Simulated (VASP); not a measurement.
# Al2Pt (I4/mmm) in VASP: notebook, part 2 of 3

VASP 6.6.1.

### 3 Electric field gradients, LDA (equal xx and yy strain of +1 %)

File INCAR:

```
SYSTEM = Al2Pt
ALGO = Normal
EDIFF = 1E-8
ENCUT = 520
ISIF = 2
ISMEAR = -1
LASPH = .True.
LCHARG = .False.
LEFG = .True.
LREAL = .False.
LWAVE = .False.
NBANDS = 15
NELM = 100
PREC = Accurate
SIGMA = 0.08
```

File KPOINTS:

```
k-points
0
Gamma
  12 12 12
  0 0 0
```

File POSCAR:

```
Al2Pt
1.0
    0.0000000000      2.9845500000      2.9550000000
    2.9845500000      0.0000000000      2.9550000000
    2.9845500000      2.9845500000      0.0000000000
Al Pt
2 1
Direct
    0.2500000000      0.2500000000      0.2500000000
    0.7500000000      0.7500000000      0.7500000000
    0.0000000000      0.0000000000      0.0000000000
```

Potentials or basis: VASP PAW LDA potentials, release 64 (Al, Pt).

On the command line:

```console
$ cat potpaw_LDA.64/Al/POTCAR potpaw_LDA.64/Pt/POTCAR > POTCAR
$ mpirun -np 1 vasp_std > vasp.out
```

OUTCAR:

```text
SYSTEM = Al2Pt
   EDIFF = 1E-8
   ENCUT = 520
   ISIF = 2
   ISMEAR = -1
   LASPH = .True.
   LREAL = .False.
   NELM = 100
   PREC = Accurate

 ion  position               nearest neighbor table
   1  0.250  0.250  0.250-   3 2.58   3 2.58   3 2.58   3 2.58   2 2.96   2 2.96   2 2.98   2 2.98
                             2 2.98   2 2.98
   2  0.750  0.750  0.750-   3 2.58   3 2.58   3 2.58   3 2.58   1 2.96   1 2.96   1 2.98   1 2.98
                             1 2.98   1 2.98
   3  0.000  0.000  0.000-   2 2.58   2 2.58   2 2.58   1 2.58   1 2.58   1 2.58   2 2.58   1 2.58

  LATTYP: Found a body centered tetragonal cell.
 ALAT       =     4.2207910876
 C/A-ratio  =     1.4002114479

  Lattice vectors:

 A1 = (   0.0000000000,  -2.9845500000,  -2.9550000000)
 A2 = (   0.0000000000,   2.9845500000,  -2.9550000000)
 A3 = (   2.9845500000,   0.0000000000,   2.9550000000)

Analysis of symmetry for initial positions (statically):
=====================================================================
 Subroutine PRICEL returns:
[... 631 lines left out ...]

 POSITION                                       TOTAL-FORCE (eV/Angst)
 -----------------------------------------------------------------------------------
      1.49228      1.49228      1.47750        -0.000000     -0.000000     -0.000000
      4.47682      4.47682      4.43250         0.000000      0.000000      0.000000
      0.00000      0.00000      0.00000        -0.000000      0.000000      0.000000
 -----------------------------------------------------------------------------------
    total drift:                                0.000000     -0.000000      0.000000

  FREE ENERGIE OF THE ION-ELECTRON SYSTEM (eV)
  ---------------------------------------------------
  free  energy   TOTEN  =       -18.5624285898 eV

  energy  without entropy=      -18.5365498213  energy(sigma->0) =      -18.54948921

 Electric field gradients (V/A^2)
---------------------------------------------------------------------
 ion       V_xx      V_yy      V_zz      V_xy      V_xz      V_yz
---------------------------------------------------------------------
   1       0.168     0.168    -0.335     0.000     0.000     0.000
   2       0.168     0.168    -0.335     0.000     0.000     0.000
   3      -6.144    -6.144    12.288     0.000     0.000     0.000
---------------------------------------------------------------------

 Electric field gradients after diagonalization (V/A^2)
 (convention: |V_zz| > |V_xx| > |V_yy|)
----------------------------------------------------------------------
 ion       V_xx      V_yy      V_zz     asymmetry (V_yy - V_xx)/ V_zz
----------------------------------------------------------------------
   1       0.168     0.168    -0.335       0.000
   2       0.168     0.168    -0.335       0.000
   3      -6.144    -6.144    12.288       0.000
----------------------------------------------------------------------

           NMR quadrupolar parameters

 Cq : quadrupolar parameter    Cq=e*Q*V_zz/h
 eta: asymmetry parameters     (V_yy - V_xx)/ V_zz
 Q  : nuclear electric quadrupole moment in mb (millibarn)
----------------------------------------------------------------------
 ion       Cq(MHz)       eta       Q (mb)
----------------------------------------------------------------------
   1      -0.001       0.000       1.000
   2      -0.001       0.000       1.000
   3       0.030       0.000       1.000
----------------------------------------------------------------------
```

OSZICAR:

```text
N       E                     dE             d eps       ncg     rms          rms(c)
DAV:   1     0.464790235930E+02    0.46479E+02   -0.65485E+03  4962   0.902E+02
DAV:   2    -0.176385078949E+02   -0.64118E+02   -0.56596E+02  5955   0.164E+02
DAV:   3    -0.191777940471E+02   -0.15393E+01   -0.15289E+01  6305   0.245E+01
DAV:   4    -0.191888510761E+02   -0.11057E-01   -0.11056E-01  5842   0.246E+00
DAV:   5    -0.191890137649E+02   -0.16269E-03   -0.16269E-03  6467   0.302E-01    0.831E+00
DAV:   6    -0.187022536456E+02    0.48676E+00   -0.18255E+00  5611   0.121E+01    0.216E+00
DAV:   7    -0.186032308389E+02    0.99023E-01   -0.14641E-01  5667   0.357E+00    0.161E+00
DAV:   8    -0.185626786785E+02    0.40552E-01   -0.39751E-02  5996   0.152E+00    0.263E-01
DAV:   9    -0.185624342034E+02    0.24448E-03   -0.15275E-03  6265   0.304E-01    0.165E-01
DAV:  10    -0.185624326739E+02    0.15295E-05   -0.15781E-04  6227   0.103E-01    0.184E-02
DAV:  11    -0.185624285506E+02    0.41233E-05   -0.13941E-05  6052   0.349E-02    0.792E-03
DAV:  12    -0.185624286070E+02   -0.56403E-07   -0.75568E-07  5807   0.565E-03    0.112E-03
DAV:  13    -0.185624285890E+02    0.17989E-07   -0.75136E-08  6353   0.240E-03    0.497E-04
DAV:  14    -0.185624285898E+02   -0.81650E-09   -0.27191E-09  3495   0.505E-04
   1 F= -.18562429E+02 E0= -.18549489E+02  d E =-.258788E-01
```

It took 62 s on 1 thread of AMD EPYC 9R45 (Zen 5), shared host; peak memory 0.22 GiB.

What came out:

- Free energy: -18.5624 eV
- Pressure: -6.1 GPa
- Band gap on the k mesh: zero (bands 8 and 9 overlap by 5.37 eV)
- Largest electric field gradient by atom: Al -0.3; Pt +12.3 V/Å²

Stress tensor (GPa, compression positive):
```
-6.29  0.00  0.00
 0.00 -6.29  0.00
 0.00  0.00 -5.60
```

Levels at points of the mesh, in eV from the Fermi level:
```
           k point  band 4  band 5  band 6  band 7  band 8  band 9  band 10  band 11  band 12  band 13
(0.00, 0.00, 0.00)   -4.98   -3.67   -3.63    2.65    3.77    3.77     3.84     5.17     5.32     5.32
(0.50, 0.00, 0.00)   -4.66   -3.69   -3.44   -3.44    0.97    1.04     3.65     4.99     5.03     5.17
(0.50, 0.50, 0.00)   -3.75   -3.75   -3.36   -3.18   -1.60   -1.60     2.87     3.28     8.07    10.46
(0.50, 0.00, 0.50)   -3.79   -3.74   -3.40   -3.17   -1.59   -1.51     2.97     3.34     8.07    10.34
```

Electric field gradients, principal values (V/Å²):
```
atom   least  middle  greatest (by size)
1 Al   0.168   0.168              -0.335
2 Al   0.168   0.168              -0.335
3 Pt  -6.144  -6.144              12.288
```

Caveat: the cell differs from its parent crystal (equal xx and yy strain of +1 %); the cell stands under tension; without QUAD_EFG the Cq values of the log hold for a quadrupole moment of 1 mb, not for the nuclei; spin-orbit coupling is left out, which moves the levels of the heavy elements.

### 4 Electric field gradients, LDA (equal xx and yy strain of +1 %)

File INCAR:

```
PREC = Accurate
ENCUT = 520
EDIFF = 1E-8
ISMEAR = -1
SIGMA = 0.08
LREAL = False
LASPH = True
NELM = 60
ALGO = Normal
ISIF = 2
LWAVE = False
LCHARG = False
LEFG = True
NBANDS = 15
```

File KPOINTS:

```
regular mesh
0
Gamma
  12 12 12
```

POSCAR is that of step 3.

Potentials or basis: VASP PAW LDA potentials, release 64 (Al, Pt).

On the command line:

```console
$ cat potpaw_LDA.64/Al/POTCAR potpaw_LDA.64/Pt/POTCAR > POTCAR
$ mpirun -np 1 vasp_std > vasp.out
```

OUTCAR:

```text
PREC = Accurate
   ENCUT = 520
   EDIFF = 1E-8
   ISMEAR = -1
   LREAL = False
   LASPH = True
   NELM = 60
   ISIF = 2

 ion  position               nearest neighbor table
   1  0.250  0.250  0.250-   3 2.58   3 2.58   3 2.58   3 2.58   2 2.96   2 2.96   2 2.98   2 2.98
                             2 2.98   2 2.98
   2  0.750  0.750  0.750-   3 2.58   3 2.58   3 2.58   3 2.58   1 2.96   1 2.96   1 2.98   1 2.98
                             1 2.98   1 2.98
   3  0.000  0.000  0.000-   2 2.58   2 2.58   2 2.58   1 2.58   1 2.58   1 2.58   2 2.58   1 2.58

  LATTYP: Found a body centered tetragonal cell.
 ALAT       =     4.2207910876
 C/A-ratio  =     1.4002114479

  Lattice vectors:

 A1 = (   0.0000000000,  -2.9845500000,  -2.9550000000)
 A2 = (   0.0000000000,   2.9845500000,  -2.9550000000)
 A3 = (   2.9845500000,   0.0000000000,   2.9550000000)

Analysis of symmetry for initial positions (statically):
=====================================================================
 Subroutine PRICEL returns:
 Original cell was already a primitive cell.

 Routine SETGRP: Setting up the symmetry group for a
 body centered tetragonal supercell.

 Subroutine GETGRP returns: Found 16 space group operations
 (whereof 16 operations were pure point group operations)
 out of a pool of 16 trial point group operations.

The static configuration has the point symmetry D_4h.

Analysis of symmetry for dynamics (positions and initial velocities):
=====================================================================
 Subroutine PRICEL returns:
 Original cell was already a primitive cell.

 Routine SETGRP: Setting up the symmetry group for a
 body centered tetragonal supercell.

 Subroutine GETGRP returns: Found 16 space group operations
 (whereof 16 operations were pure point group operations)
 out of a pool of 16 trial point group operations.

The dynamic configuration has the point symmetry D_4h.

 Subroutine INISYM returns: Found 16 space group operations
 (whereof 16 operations are pure point group operations),
 and found     1 'primitive' translations

----------------------------------------------------------------------------------------

                                     Primitive cell

  volume of cell :      52.6436

  direct lattice vectors                    reciprocal lattice vectors
     0.000000000  2.984550000  2.955000000    -0.167529443  0.167529443  0.169204738
     2.984550000  0.000000000  2.955000000     0.167529443 -0.167529443  0.169204738
     2.984550000  2.984550000  0.000000000     0.167529443  0.167529443 -0.169204738

  length of vectors
     4.199948060  4.199948060  4.220791088     0.291139953  0.291139953  0.291139953

  position of ions in fractional coordinates (direct lattice)
     0.250000000  0.250000000  0.250000000
     0.750000000  0.750000000  0.750000000
     0.000000000  0.000000000  0.000000000

  ion indices of the primitive-cell ions
   primitive index   ion index
                 1           1
                 2           2
                 3           3

----------------------------------------------------------------------------------------

 KPOINTS: regular mesh

Automatic generation of k-mesh.
[... 92 lines left out ...]
   LHFCALC =     F    Hartree Fock is set to
   AEXX    =    0.0000 exact exchange contribution
   IVDW    =     0    specifies the selected vdW correction
   LEPSILON=     F    determine dielectric tensor
   LRPA    =     F    only Hartree local field effects (RPA)
 non-spin polarized calculation
  energy-cutoff  :      520.00
  volume of cell :       52.64
 maximum number of plane-waves:      1432
   NGX = 15   NGY = 15   NGZ = 15

 number of electron      16.0000000 magnetization

 Free energy of the ion-electron system (eV)
  ---------------------------------------------------
  ext. energy  EPLUGINS =         0.00000000
  ---------------------------------------------------
  free energy    TOTEN  =       -18.56242859 eV

  energy without entropy =      -18.53654982  energy(sigma->0) =      -18.54948921

 E-fermi :   7.4920     XC(G=0): -10.7998

 val. band max:        7.4900144196   @ k =   0.3333   0.2500   0.0000
 cond. band min:       7.5055024044   @ k =  -0.4167   0.2500   0.0000
 fundamental gap:      0.0154879848
 Fermi energy:         7.4920185592

 k-point     1 :       0.0000    0.0000    0.0000
  band No.  band energies     occupation
      1      -2.6039      2.00000
      2       2.4916      2.00000
      3       2.5073      2.00000
      4       2.5073      2.00000
      5       3.8250      2.00000
      6       3.8646      2.00000
      7      10.1453      0.00000
      8      11.2604      0.00000
      9      11.2604      0.00000
     10      11.3327      0.00000
     11      12.6649      0.00000
     12      12.8112      0.00000
     13      12.8112      0.00000
     14      13.5881      0.00000
[... 401 lines left out ...]
      2       1.5088      2.00000
      3       2.7334      2.00000
      4       3.0181      2.00000
      5       3.5707      2.00000
      6       3.9289      2.00000
      7       4.3018      2.00000
      8       7.0250      1.99418
      9       8.0979      0.00103
     10      10.8486      0.00000
     11      13.0368      0.00000
     12      13.2430      0.00000
     13      14.3511      0.00000
     14      16.0831      0.00000
     15      16.5603      0.00000

 [... further k-points ...]

------------------------ aborting loop because EDIFF is reached ----------------------------------------

  FORCE on cell =-STRESS in cart. coord.  units (eV):
  Direction    XX          YY          ZZ          XY          YZ          ZX
  --------------------------------------------------------------------------------------
  -------------------------------------------------------------------------------------
  Total       -2.0656414     -2.0656414     -1.8406934      0.0000000      0.0000000      0.0000000
  in kB      -62.8666485    -62.8666485    -56.0204811      0.0000000      0.0000000      0.0000000
  external PRESSURE =     -60.5845927 kB  Pullay stress =       0.0000000 kB

 VOLUME and BASIS-vectors are now :
 -----------------------------------------------------------------------------
  energy-cutoff  :      520.00
  volume of cell :       52.64
      direct lattice vectors                 reciprocal lattice vectors
     0.000000000  2.984550000  2.955000000    -0.167529443  0.167529443  0.169204738
     2.984550000  0.000000000  2.955000000     0.167529443 -0.167529443  0.169204738
     2.984550000  2.984550000  0.000000000     0.167529443  0.167529443 -0.169204738

 POSITION                                       TOTAL-FORCE (eV/Angst)
 -----------------------------------------------------------------------------------
      1.49228      1.49228      1.47750        -0.000000     -0.000000     -0.000000
      4.47682      4.47682      4.43250         0.000000      0.000000      0.000000
      0.00000      0.00000      0.00000        -0.000000      0.000000      0.000000
 -----------------------------------------------------------------------------------
    total drift:                                0.000000     -0.000000      0.000000

  FREE ENERGIE OF THE ION-ELECTRON SYSTEM (eV)
  ---------------------------------------------------
  free  energy   TOTEN  =       -18.5624285898 eV

  energy  without entropy=      -18.5365498213  energy(sigma->0) =      -18.54948921

 Electric field gradients (V/A^2)
---------------------------------------------------------------------
 ion       V_xx      V_yy      V_zz      V_xy      V_xz      V_yz
---------------------------------------------------------------------
   1       0.168     0.168    -0.335     0.000     0.000     0.000
   2       0.168     0.168    -0.335     0.000     0.000     0.000
   3      -6.144    -6.144    12.288     0.000     0.000     0.000
---------------------------------------------------------------------

 Electric field gradients after diagonalization (V/A^2)
 (convention: |V_zz| > |V_xx| > |V_yy|)
----------------------------------------------------------------------
 ion       V_xx      V_yy      V_zz     asymmetry (V_yy - V_xx)/ V_zz
----------------------------------------------------------------------
   1       0.168     0.168    -0.335       0.000
   2       0.168     0.168    -0.335       0.000
   3      -6.144    -6.144    12.288       0.000
----------------------------------------------------------------------

           NMR quadrupolar parameters

 Cq : quadrupolar parameter    Cq=e*Q*V_zz/h
 eta: asymmetry parameters     (V_yy - V_xx)/ V_zz
 Q  : nuclear electric quadrupole moment in mb (millibarn)
----------------------------------------------------------------------
 ion       Cq(MHz)       eta       Q (mb)
----------------------------------------------------------------------
   1      -0.001       0.000       1.000
   2      -0.001       0.000       1.000
   3       0.030       0.000       1.000
----------------------------------------------------------------------
```

It took 62 s on 1 thread of AMD EPYC 9R45 (Zen 5), shared host; peak memory 0.22 GiB.

Results:

```
Free energy                             : -18.5624 eV
Pressure                                : -6.1 GPa
Band gap on the k mesh                  : zero (bands 8 and 9 overlap by 5.37 eV)
Largest electric field gradient by atom : Al -0.3; Pt +12.3 V/Å²
```

Stress tensor (GPa, compression positive):
```
-6.29  0.00  0.00
 0.00 -6.29  0.00
 0.00  0.00 -5.60
```

Electric field gradients, principal values (V/Å²):
| atom | least | middle | greatest (by size) |
| --- | --- | --- | --- |
| 1 Al | 0.168 | 0.168 | -0.335 |
| 2 Al | 0.168 | 0.168 | -0.335 |
| 3 Pt | -6.144 | -6.144 | 12.288 |

Caveat: the cell differs from its parent crystal (equal xx and yy strain of +1 %); the cell stands under tension; without QUAD_EFG the Cq values of the log hold for a quadrupole moment of 1 mb, not for the nuclei; spin-orbit coupling is left out, which moves the levels of the heavy elements.

[end of part 2 of 3]

The gap in the log of VASP goes by the Fermi energy; the results here count the filled bands.